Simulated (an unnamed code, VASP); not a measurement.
**Yb in VASP and in the unnamed code**

```
Yb
1.0
     0.00000    2.57803    2.57803
     2.57803    0.00000    2.57803
     2.57803    2.57803    0.00000
Yb
1
Cartesian
  0.0000 0.0000 0.0000
```

Alike in both runs: task single point; functional BLYP; k mesh 17 × 17 × 17; occupations fermi-dirac, width 0.05 eV; collinear spin.

```csv
,VASP,unnamed code
version,VASP 6.6.1,unnamed code
potentials or method,"VASP PAW PBE potentials, release 64 (Yb)","plane waves (420 eV) with PAW, scalar-relativistic"
plane-wave cutoff (eV),520,420
valence electrons in the cell,24,24
```

|  | VASP | unnamed code | unnamed code less VASP |
| --- | --- | --- | --- |
| pressure (GPa) | 1.1 | 1.7 | +0.54 |
| net moment per atom (μB) | 0.00 | 0.00 | 0.000 |

VASP's potentials were made for PBE, not for BLYP. The functional is the same, so the differences come from potentials, cutoffs and numerics. The unnamed code's warnings: given moment on shells, seeded moment not kept.

Spin-orbit coupling is off throughout.
